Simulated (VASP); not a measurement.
# BN (Cmcm) in VASP: settings compared, part 2 of 2

VASP 6.6.1. Earlier steps stand in the parts before.

## 4. Single point, PBE

Contents of INCAR:

```
  PREC = Accurate
  ENCUT = 600
  EDIFF = 1E-6
  ISMEAR = -1
  SIGMA = 0.01
  LREAL = F
  LASPH = T
  NELM = 120
  ALGO = Normal
  ISIF = 2
  LWAVE = F
  LCHARG = F
  GGA = PE
  NBANDS = 16
  GGA_COMPAT = F
```

Contents of KPOINTS:

```
regular mesh
0
Gamma
  13 13 5
```

Contents of POSCAR:

```
BN
1.0
    2.4883437615      0.0000000000      0.0000000000
   -1.2441718807      2.1549689108      0.0000000000
    0.0000000000      0.0000000000      6.4954828762
B N
2 2
Direct
    0.3335905386      0.6664094610      0.2500000001
    0.6664094610      0.3335905386      0.7500000004
    0.3342207763      0.6657792232      0.7500000004
    0.6657792232      0.3342207763      0.2500000001
```

Potentials or basis: VASP PAW PBE potentials, release 64 (B, N).

Started as:

```bash
cat potpaw_PBE.64/B/POTCAR potpaw_PBE.64/N/POTCAR > POTCAR
mpirun -np 1 vasp_std > vasp.out
```

OUTCAR:

```text
PREC = Accurate
   ENCUT = 600
   EDIFF = 1E-6
   ISMEAR = -1
   LREAL = F
   LASPH = T
   NELM = 120
   ISIF = 2
   GGA = PE

 ion  position               nearest neighbor table
   1  0.334  0.666  0.250-   4 1.43   4 1.44   4 1.44
   2  0.666  0.334  0.750-   3 1.43   3 1.44   3 1.44
   3  0.334  0.666  0.750-   2 1.43   2 1.44   2 1.44
   4  0.666  0.334  0.250-   1 1.43   1 1.44   1 1.44

  LATTYP: Found a hexagonal cell.
 ALAT       =     2.4883437615
 C/A-ratio  =     2.6103639604

  Lattice vectors:

 A1 = (   2.4883437615,   0.0000000000,   0.0000000000)
 A2 = (  -1.2441718807,   2.1549689108,   0.0000000000)
 A3 = (   0.0000000000,   0.0000000000,   6.4954828762)

Analysis of symmetry for initial positions (statically):
=====================================================================
 Subroutine PRICEL returns:
 Original cell was already a primitive cell.

 Routine SETGRP: Setting up the symmetry group for a
 hexagonal supercell.

 Subroutine GETGRP returns: Found  8 space group operations
 (whereof  4 operations were pure point group operations)
 out of a pool of 24 trial point group operations.

The static configuration has the point symmetry C_2h.
 The point group associated with its full space group is D_2h.

Analysis of symmetry for dynamics (positions and initial velocities):
=====================================================================
 Subroutine PRICEL returns:
 Original cell was already a primitive cell.

 Routine SETGRP: Setting up the symmetry group for a
 hexagonal supercell.

 Subroutine GETGRP returns: Found  8 space group operations
 (whereof  4 operations were pure point group operations)
 out of a pool of 24 trial point group operations.

The dynamic configuration has the point symmetry C_2h.
 The point group associated with its full space group is D_2h.

 Subroutine INISYM returns: Found  8 space group operations
 (whereof  4 operations are pure point group operations),
 and found     1 'primitive' translations

----------------------------------------------------------------------------------------

                                     Primitive cell

  volume of cell :      34.8308

  direct lattice vectors                    reciprocal lattice vectors
     2.488343761  0.000000000  0.000000000     0.401873734  0.232021909  0.000000000
    -1.244171881  2.154968911  0.000000000     0.000000000  0.464043818  0.000000000
     0.000000000  0.000000000  6.495482876     0.000000000  0.000000000  0.153953142

  length of vectors
     2.488343761  2.488343761  6.495482876     0.464043818  0.464043818  0.153953142

  position of ions in fractional coordinates (direct lattice)
     0.333590539  0.666409461  0.250000000
     0.666409461  0.333590539  0.750000000
     0.334220776  0.665779223  0.750000000
     0.665779223  0.334220776  0.250000000

  ion indices of the primitive-cell ions
   primitive index   ion index
                 1           1
                 2           2
                 3           3
                 4           4

----------------------------------------------------------------------------------------

 KPOINTS: regular mesh

Automatic generation of k-mesh.
 Grid dimensions read from file:
 generate k-points for:   13   13    5

 Generating k-lattice:

  Cartesian coordinates                     Fractional coordinates (reciprocal lattice)
     0.030913364  0.017847839  0.000000000     0.076923077  0.000000000  0.000000000
     0.000000000  0.035695678  0.000000000     0.000000000  0.076923077  0.000000000
     0.000000000  0.000000000  0.030790628     0.000000000  0.000000000  0.200000000

  Length of vectors
     0.035695678  0.035695678  0.030790628

  Shift w.r.t. Gamma in fractional coordinates (k-lattice)
     0.000000000  0.000000000  0.000000000

 Subroutine IBZKPT returns following result:
 ===========================================

 Found    147 irreducible k-points:

 Following reciprocal coordinates:
            Coordinates               Weight
  0.000000  0.000000  0.000000      1.000000
  0.076923 -0.000000  0.000000      4.000000
 -0.076923  0.076923  0.000000      2.000000
  0.153846 -0.000000  0.000000      4.000000
 -0.153846  0.153846  0.000000      2.000000
  0.230769  0.000000  0.000000      4.000000
[... 16 lines left out ...]
 -0.076923  0.384615  0.000000      4.000000
 -0.384615  0.307692  0.000000      4.000000
 [... further k-points ...]
   k-points           NKPTS =    147   k-points in BZ     NKDIM =    147   number of bands    NBANDS=     16
   number of dos      NEDOS =    301   number of ions     NIONS =      4
   total plane-waves  NPLWV =  21600
   dimension x,y,z NGX =    20 NGY =   20 NGZ =   54
   dimension x,y,z NGXF=    40 NGYF=   40 NGZF=  108
   ions per type =               2   2
   NGX,Y,Z   is equivalent  to a cutoff of  13.36, 13.36, 13.82 a.u.
   NGXF,Y,Z  is equivalent  to a cutoff of  26.72, 26.72, 27.64 a.u.
 SYSTEM =  unknown system
   PREC   = accura    normal or accurate (medium, high low for compatibility)
   ISTART =      0    job   : 0-new  1-cont  2-samecut
   ICHARG =      2    charge: 1-file 2-atom 10-const
   ISPIN  =      1    spin polarized calculation?
   LNONCOLLINEAR =      F non collinear calculations
   LSORBIT =      F    spin-orbit coupling
   LASPH  =      T    aspherical Exc in radial PAW
   ENCUT  =  600.0 eV  44.10 Ry    6.64 a.u.   4.97  4.97 12.97*2*pi/ulx,y,z
   NELM   =    120;   NELMIN=  2; NELMDL= -5     # of ELM steps
   EDIFF  = 0.1E-05   stopping-criterion for ELM
   LREAL  =      F    real-space projection
[... 7 lines left out ...]
   TEBEG  =    0.0;   TEEND  =   0.0 temperature during run
   PSTRESS=    0.0 pullay stress
   NELECT =      16.0000    total number of electrons
   NUPDOWN=      -1.0000    fix difference up-down
   EMIN   =  10.00;   EMAX   =-10.00  energy-range for DOS
   EFERMI =   0.00;   METHOD = LEGACY
   ISMEAR =    -1;   SIGMA  =   0.01  broadening in eV -4-tet -1-fermi 0-gaus
   EFERMI_NEDOS =   21; number of points for ismear=-14 and -15
   IALGO  =     38    algorithm
   IMIX   =      4    mixing-type and parameters
     AMIX     =   0.40;   BMIX     =  1.00
     AMIX_MAG =   1.60;   BMIX_MAG =  1.00
  volume/ion in A,a.u.               =       8.71        58.76
  Fermi-wavevector in a.u.,A,eV,Ry     =   1.263166  2.387038 21.709310  1.595589
  Thomas-Fermi vector in A             =   2.396537
   LORBIT       =      0    0 simple, 1 ext, 2 COOP (PROOUT), +10 PAW based schemes
   GGA     = PE    functional components
   LHFCALC =     F    Hartree Fock is set to
   AEXX    =    0.0000 exact exchange contribution
   IVDW    =     0    specifies the selected vdW correction
   LEPSILON=     F    determine dielectric tensor
   LRPA    =     F    only Hartree local field effects (RPA)
 non-spin polarized calculation
  energy-cutoff  :      600.00
  volume of cell :       34.83
 maximum number of plane-waves:      1185
   NGX =  9   NGY =  9   NGZ = 25

 number of electron      15.9999998 magnetization

 Free energy of the ion-electron system (eV)
  ---------------------------------------------------
  ext. energy  EPLUGINS =         0.00000000
  ---------------------------------------------------
  free energy    TOTEN  =       -35.12078591 eV

  energy without entropy =      -35.12078591  energy(sigma->0) =      -35.12078591

 E-fermi :   2.8889     XC(G=0): -10.2555

 val. band max:        2.5872562782   @ k =   0.3077   0.3077   0.0000
 cond. band min:       6.8585095269   @ k =   0.4615   0.4615   0.0000
 fundamental gap:      4.2712532487
 Fermi energy:         2.8889059028

 k-point     1 :       0.0000    0.0000    0.0000
  band No.  band energies     occupation
      1     -15.4013      2.00000
      2     -15.0560      2.00000
      3      -3.8726      2.00000
      4      -1.5236      2.00000
      5       1.1676      2.00000
      6       1.2125      2.00000
[... 8 lines left out ...]
     15      15.2001      0.00000
     16      15.8059      0.00000
[... 419 lines left out ...]
 k-point    24 :      -0.3846    0.3077    0.0000
  band No.  band energies     occupation
      1     -13.1738      2.00000
      2     -12.9386      2.00000
      3      -4.6531      2.00000
      4      -4.5600      2.00000
      5      -1.4542      2.00000
      6      -1.3765      2.00000
[... 8 lines left out ...]
     15      18.1636      0.00000
     16      20.8016      0.00000

 [... further k-points ...]

------------------------ aborting loop because EDIFF is reached ----------------------------------------

  FORCE on cell =-STRESS in cart. coord.  units (eV):
  Direction    XX          YY          ZZ          XY          YZ          ZX
  --------------------------------------------------------------------------------------
  -------------------------------------------------------------------------------------
  Total        2.4349682      2.2935853      0.7823341     -0.1224412      0.0000000      0.0000000
  in kB      112.0059373    105.5024763     35.9865328     -5.6321625      0.0000000      0.0000000
  external PRESSURE =      84.4983155 kB  Pullay stress =       0.0000000 kB

 VOLUME and BASIS-vectors are now :
 -----------------------------------------------------------------------------
  energy-cutoff  :      600.00
  volume of cell :       34.83
      direct lattice vectors                 reciprocal lattice vectors
     2.488343761  0.000000000  0.000000000     0.401873734  0.232021909  0.000000000
    -1.244171881  2.154968911  0.000000000     0.000000000  0.464043818  0.000000000
     0.000000000  0.000000000  6.495482876     0.000000000  0.000000000  0.153953142

 POSITION                                       TOTAL-FORCE (eV/Angst)
 -----------------------------------------------------------------------------------
      0.00096      1.43609      1.62387        -0.187230      0.108097      0.000000
      1.24321      0.71888      4.87161         0.187230     -0.108097      0.000000
      0.00331      1.43473      4.87161        -0.187821      0.108439      0.000000
      1.24086      0.72024      1.62387         0.187821     -0.108439      0.000000
 -----------------------------------------------------------------------------------
    total drift:                                0.000000      0.000001      0.000000

  FREE ENERGIE OF THE ION-ELECTRON SYSTEM (eV)
  ---------------------------------------------------
  free  energy   TOTEN  =       -35.1207859133 eV

  energy  without entropy=      -35.1207859133  energy(sigma->0) =      -35.12078591
```

It took 2.6 min on 1 thread of Intel Xeon 8259CL, shared host; peak memory 0.21 GiB.

What came out:

```yaml
Free_energy: -35.1208 eV
Pressure: 8.4 GPa
Largest_force: 0.217 eV/Å
Band_gap_on_the_k_mesh: 4.27 eV (least direct gap 4.65 eV)
```

Forces in eV/Å, atoms in the order of the input:
```
B   -0.187  0.108  0.000
B    0.187 -0.108  0.000
N   -0.188  0.108  0.000
N    0.188 -0.108  0.000
```

Levels at points of the mesh, in eV from the valence-band top:
| k point | band 5 | band 6 | band 7 | band 8 | band 9 | band 10 | band 11 | band 12 |
| --- | --- | --- | --- | --- | --- | --- | --- | --- |
| (0.00, 0.00, 0.00) | -1.42 | -1.37 | -1.30 | -1.26 | 5.35 | 10.60 | 11.57 | 11.71 |

Caveat: the stress differs along the axes, from 4 to 11 GPa; this functional lacks dispersion, which binds layers or chains, so the pressure and a relaxed spacing across them are unreliable.
